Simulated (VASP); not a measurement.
# Sb3Se2 (P4mm) in VASP: single point with PBE

Aim: the single point of Sb3Se2 with PBE.

Everything below comes from runs of VASP 6.6.1. Logs are shortened: lines on timing, memory, paths and dates and some standing lists are left out, and cuts for length are marked.

### Step 1. The cell of the first run

Symmetry: P4mm, No. 99, tetragonal system. The conventional cell has a = 5.577 Å, b = 5.577 Å, c = 5.639 Å, α = 90.00°, β = 90.00°, γ = 90.00°. Sb (site symmetry 4mm) has 2 Se at 2.81 to 2.83 Å and 4 Sb at 3.12 Å within 3.7 Å. Within 3.7 Å of Sb (site symmetry 2mm) lie 4 Se at 2.81 to 3.13 Å and 2 Sb at 3.12 Å. Se (site symmetry 4mm) has 4 Sb at 2.81 Å within 3.7 Å. Se (site symmetry 4mm) has 6 Sb at 2.81 to 3.13 Å within 3.7 Å.

The cell was generated, and may not be a known phase.

### Step 2. Single point, PBE

File INCAR:

```
SYSTEM = Sb3Se2
PREC = Accurate ; ENCUT = 500
EDIFF = 1E-6 ; ISMEAR = 0
SIGMA = 0.1 ; LREAL = .FALSE.
LASPH = .TRUE. ; NELM = 120
ALGO = Normal ; ISIF = 2
LWAVE = .FALSE. ; LCHARG = .FALSE.
GGA = PE ; NBANDS = 22
GGA_COMPAT = .FALSE.
```

File KPOINTS:

```
regular mesh
0
G
  4 4 4
  0 0 0
```

File POSCAR:

```
Sb3Se2
1.0
    5.5771221618      0.0000000000      0.0000000000
    0.0000000000      5.5771221618      0.0000000000
    0.0000000000      0.0000000000      5.6386254857
Sb Se
3 2
Direct
    0.5000000000      0.5000000000      0.8938158412
    0.5000000000      0.0000000000      0.1414656415
    0.0000000000      0.5000000000      0.1414656415
    0.0000000000      0.0000000000      0.2068972625
    0.5000000000      0.5000000000      0.3924849533
```

Potentials or basis: VASP PAW PBE potentials, release 64 (Sb, Se).

On the command line:

```sh
$ cat potpaw_PBE.64/Sb/POTCAR potpaw_PBE.64/Se/POTCAR > POTCAR
$ mpirun -np 1 vasp_std > vasp.out
```

OUTCAR:

```text
SYSTEM = Sb3Se2
   PREC = Accurate
   ENCUT = 500
   EDIFF = 1E-6
   ISMEAR = 0
   LREAL = .FALSE.
   LASPH = .TRUE.
   NELM = 120
   ISIF = 2
   GGA = PE

 ion  position               nearest neighbor table
   1  0.500  0.500  0.894-   5 2.81   5 2.83   2 3.12   3 3.12   2 3.12   3 3.12
   2  0.500  0.000  0.141-   4 2.81   4 2.81   1 3.12   1 3.12   5 3.13   5 3.13
   3  0.000  0.500  0.141-   4 2.81   4 2.81   1 3.12   1 3.12   5 3.13   5 3.13
   4  0.000  0.000  0.207-   2 2.81   3 2.81   3 2.81   2 2.81
   5  0.500  0.500  0.392-   1 2.81   1 2.83   2 3.13   3 3.13   2 3.13   3 3.13

  LATTYP: Found a simple tetragonal cell.
 ALAT       =     5.5771221618
 C/A-ratio  =     1.0110277885

  Lattice vectors:

 A1 = (   5.5771221618,   0.0000000000,   0.0000000000)
 A2 = (   0.0000000000,   5.5771221618,   0.0000000000)
 A3 = (   0.0000000000,   0.0000000000,   5.6386254857)

Analysis of symmetry for initial positions (statically):
=====================================================================
 Subroutine PRICEL returns:
 Original cell was already a primitive cell.

 Routine SETGRP: Setting up the symmetry group for a
 simple tetragonal supercell.

 Subroutine GETGRP returns: Found  8 space group operations
 (whereof  8 operations were pure point group operations)
 out of a pool of 16 trial point group operations.

The static configuration has the point symmetry C_4v.

Analysis of symmetry for dynamics (positions and initial velocities):
=====================================================================
 Subroutine PRICEL returns:
 Original cell was already a primitive cell.

 Routine SETGRP: Setting up the symmetry group for a
 simple tetragonal supercell.

 Subroutine GETGRP returns: Found  8 space group operations
 (whereof  8 operations were pure point group operations)
 out of a pool of 16 trial point group operations.

The dynamic configuration has the point symmetry C_4v.

 Subroutine INISYM returns: Found  8 space group operations
 (whereof  8 operations are pure point group operations),
 and found     1 'primitive' translations

----------------------------------------------------------------------------------------

                                     Primitive cell

  volume of cell :     175.3855

  direct lattice vectors                    reciprocal lattice vectors
     5.577122162  0.000000000  0.000000000     0.179303944  0.000000000  0.000000000
     0.000000000  5.577122162  0.000000000     0.000000000  0.179303944  0.000000000
     0.000000000  0.000000000  5.638625486     0.000000000  0.000000000  0.177348186

  length of vectors
     5.577122162  5.577122162  5.638625486     0.179303944  0.179303944  0.177348186

  position of ions in fractional coordinates (direct lattice)
     0.500000000  0.500000000  0.893815841
     0.500000000  0.000000000  0.141465641
     0.000000000  0.500000000  0.141465641
     0.000000000  0.000000000  0.206897263
     0.500000000  0.500000000  0.392484953

  ion indices of the primitive-cell ions
   primitive index   ion index
                 1           1
                 2           2
                 3           3
                 4           4
                 5           5

----------------------------------------------------------------------------------------

 KPOINTS: regular mesh

Automatic generation of k-mesh.
 Grid dimensions read from file:
 generate k-points for:    4    4    4

 Generating k-lattice:

  Cartesian coordinates                     Fractional coordinates (reciprocal lattice)
     0.044825986  0.000000000  0.000000000     0.250000000  0.000000000  0.000000000
     0.000000000  0.044825986  0.000000000     0.000000000  0.250000000  0.000000000
     0.000000000  0.000000000  0.044337046     0.000000000  0.000000000  0.250000000

  Length of vectors
     0.044825986  0.044825986  0.044337046

  Shift w.r.t. Gamma in fractional coordinates (k-lattice)
     0.000000000  0.000000000  0.000000000

 Subroutine IBZKPT returns following result:
 ===========================================

 Found     18 irreducible k-points:

 Following reciprocal coordinates:
            Coordinates               Weight
  0.000000  0.000000  0.000000      1.000000
  0.250000  0.000000  0.000000      4.000000
  0.500000  0.000000  0.000000      2.000000
  0.250000  0.250000  0.000000      4.000000
  0.500000  0.250000  0.000000      4.000000
  0.500000  0.500000  0.000000      1.000000
[... 10 lines left out ...]
  0.500000  0.250000  0.500000      4.000000
  0.500000  0.500000  0.500000      1.000000
   k-points           NKPTS =     18   k-points in BZ     NKDIM =     18   number of bands    NBANDS=     22
   number of dos      NEDOS =    301   number of ions     NIONS =      5
   total plane-waves  NPLWV =  74088
   dimension x,y,z NGX =    42 NGY =   42 NGZ =   42
   dimension x,y,z NGXF=    84 NGYF=   84 NGZF=   84
   ions per type =               3   2
   NGX,Y,Z   is equivalent  to a cutoff of  12.52, 12.52, 12.38 a.u.
   NGXF,Y,Z  is equivalent  to a cutoff of  25.04, 25.04, 24.77 a.u.
 SYSTEM =  Sb3Se2
   PREC   = accura    normal or accurate (medium, high low for compatibility)
   ISTART =      0    job   : 0-new  1-cont  2-samecut
   ICHARG =      2    charge: 1-file 2-atom 10-const
   ISPIN  =      1    spin polarized calculation?
   LNONCOLLINEAR =      F non collinear calculations
   LSORBIT =      F    spin-orbit coupling
   LASPH  =      T    aspherical Exc in radial PAW
   ENCUT  =  500.0 eV  36.75 Ry    6.06 a.u.  10.17 10.17 10.28*2*pi/ulx,y,z
   NELM   =    120;   NELMIN=  2; NELMDL= -5     # of ELM steps
   EDIFF  = 0.1E-05   stopping-criterion for ELM
   LREAL  =      F    real-space projection
   EDIFFG = 0.1E-04   stopping-criterion for IOM
   NSW    =      0    number of steps for IOM
   IBRION =     -1    ionic relax: 0-MD 1-quasi-New 2-CG
   NFREE  =      0    steps in history (QN), initial steepest desc. (CG)
   ISIF   =      2    stress and relaxation
   ISYM   =      2    0-nonsym 1-usesym 2-fastsym
   POTIM  = 0.5000    time-step for ionic-motion
   TEBEG  =    0.0;   TEEND  =   0.0 temperature during run
   PSTRESS=    0.0 pullay stress
   NELECT =      27.0000    total number of electrons
   NUPDOWN=      -1.0000    fix difference up-down
   EMIN   =  10.00;   EMAX   =-10.00  energy-range for DOS
   EFERMI =   0.00;   METHOD = LEGACY
   ISMEAR =     0;   SIGMA  =   0.10  broadening in eV -4-tet -1-fermi 0-gaus
   EFERMI_NEDOS =   21; number of points for ismear=-14 and -15
   IALGO  =     38    algorithm
   IMIX   =      4    mixing-type and parameters
     AMIX     =   0.40;   BMIX     =  1.00
     AMIX_MAG =   1.60;   BMIX_MAG =  1.00
  volume/ion in A,a.u.               =      35.08       236.71
  Fermi-wavevector in a.u.,A,eV,Ry     =   0.877401  1.658048 10.474212  0.769833
  Thomas-Fermi vector in A             =   1.997345
   LORBIT       =      0    0 simple, 1 ext, 2 COOP (PROOUT), +10 PAW based schemes
   GGA     = PE    functional components
   LHFCALC =     F    Hartree Fock is set to
   AEXX    =    0.0000 exact exchange contribution
   IVDW    =     0    specifies the selected vdW correction
   LEPSILON=     F    determine dielectric tensor
   LRPA    =     F    only Hartree local field effects (RPA)
 non-spin polarized calculation
 Gauss-broadening in eV      SIGMA  =   0.10
  energy-cutoff  :      500.00
  volume of cell :      175.39
 maximum number of plane-waves:      4472
 NGX is ok and might be reduce to    42

 number of electron      26.9999998 magnetization

 Free energy of the ion-electron system (eV)
  ---------------------------------------------------
  ext. energy  EPLUGINS =         0.00000000
  ---------------------------------------------------
  free energy    TOTEN  =       -19.01171211 eV

  energy without entropy =      -18.99317104  energy(sigma->0) =      -19.00244158

 E-fermi :   3.7582     XC(G=0):  -8.1372

 val. band max:        3.7514850569   @ k =   0.0000   0.0000   0.5000
 cond. band min:       3.7701599823   @ k =   0.5000   0.5000   0.0000
 fundamental gap:      0.0186749254
 Fermi energy:         3.7582262477

 k-point     1 :       0.0000    0.0000    0.0000
  band No.  band energies     occupation
      1     -10.3791      2.00000
      2      -9.1479      2.00000
      3      -5.5467      2.00000
      4      -4.9158      2.00000
      5      -3.2468      2.00000
      6      -2.0457      2.00000
[... 14 lines left out ...]
     21       8.3813      0.00000
     22       9.2705      0.00000

 k-point     2 :       0.2500    0.0000    0.0000
  band No.  band energies     occupation
      1     -10.1936      2.00000
      2      -9.2893      2.00000
      3      -5.7503      2.00000
      4      -5.1819      2.00000
      5      -3.7138      2.00000
      6      -1.8027      2.00000
[... 14 lines left out ...]
     21       8.6732      0.00000
     22       9.2929      0.00000

 k-point     3 :       0.5000    0.0000    0.0000
  band No.  band energies     occupation
      1      -9.7891      2.00000
      2      -9.6619      2.00000
      3      -6.0447      2.00000
      4      -5.0969      2.00000
      5      -4.1852      2.00000
      6      -1.3865      2.00000
[... 14 lines left out ...]
     21       8.2760      0.00000
     22       9.5520      0.00000
[... 326 lines left out ...]
 k-point    17 :       0.5000    0.2500    0.5000
  band No.  band energies     occupation
      1      -9.5485      2.00000
      2      -9.4895      2.00000
      3      -6.6672      2.00000
      4      -5.6877      2.00000
      5      -5.2099      2.00000
      6      -0.2161      2.00000
[... 14 lines left out ...]
     21       8.9486      0.00000
     22      10.2897      0.00000

 k-point    18 :       0.5000    0.5000    0.5000
  band No.  band energies     occupation
      1      -9.4274      2.00000
      2      -9.4217      2.00000
      3      -6.1917      2.00000
      4      -6.1917      2.00000
      5      -6.0941      2.00000
      6       0.2659      2.00000
[... 14 lines left out ...]
     21       9.0429      0.00000
     22      10.7087      0.00000

------------------------ aborting loop because EDIFF is reached ----------------------------------------

  FORCE on cell =-STRESS in cart. coord.  units (eV):
  Direction    XX          YY          ZZ          XY          YZ          ZX
  --------------------------------------------------------------------------------------
  -------------------------------------------------------------------------------------
  Total       -0.7359284     -0.7359284      3.3859124      0.0000000      0.0000000      0.0000000
  in kB       -6.7228367     -6.7228367     30.9309128      0.0000000      0.0000000      0.0000000
  external PRESSURE =       5.8284131 kB  Pullay stress =       0.0000000 kB

 VOLUME and BASIS-vectors are now :
 -----------------------------------------------------------------------------
  energy-cutoff  :      500.00
  volume of cell :      175.39
      direct lattice vectors                 reciprocal lattice vectors
     5.577122162  0.000000000  0.000000000     0.179303944  0.000000000  0.000000000
     0.000000000  5.577122162  0.000000000     0.000000000  0.179303944  0.000000000
     0.000000000  0.000000000  5.638625486     0.000000000  0.000000000  0.177348186

 POSITION                                       TOTAL-FORCE (eV/Angst)
 -----------------------------------------------------------------------------------
      2.78856      2.78856      5.03989         0.000000     -0.000000     -0.358114
      2.78856      0.00000      0.79767         0.000000      0.000000     -0.101622
      0.00000      2.78856      0.79767        -0.000000      0.000000     -0.101622
      0.00000      0.00000      1.16662         0.000000      0.000000      0.303011
      2.78856      2.78856      2.21308         0.000000     -0.000000      0.258347
 -----------------------------------------------------------------------------------
    total drift:                               -0.000000     -0.000000      0.000362

  FREE ENERGIE OF THE ION-ELECTRON SYSTEM (eV)
  ---------------------------------------------------
  free  energy   TOTEN  =       -19.0117121143 eV

  energy  without entropy=      -18.9931710403  energy(sigma->0) =      -19.00244158
```

It took 56 s on 1 thread of Intel Xeon 8481C, shared host; peak memory 0.26 GiB.

Results:

```yaml
Free_energy: -19.0117 eV
Pressure: 0.6 GPa
Largest_force: 0.358 eV/Å
Band_gap_on_the_k_mesh: zero (an odd number of electrons rules out a gap without spin polarisation)
```

Forces in eV/Å, atoms in the order of the input:
```
Sb   0.000  0.000 -0.358
Sb   0.000  0.000 -0.102
Sb   0.000  0.000 -0.102
Se   0.000  0.000  0.303
Se   0.000  0.000  0.258
```

Caveat: spin-orbit coupling is left out, which moves the levels of the heavy elements; an odd number of electrons without spin polarisation forces a metal; a magnetic or distorted state may lie lower.
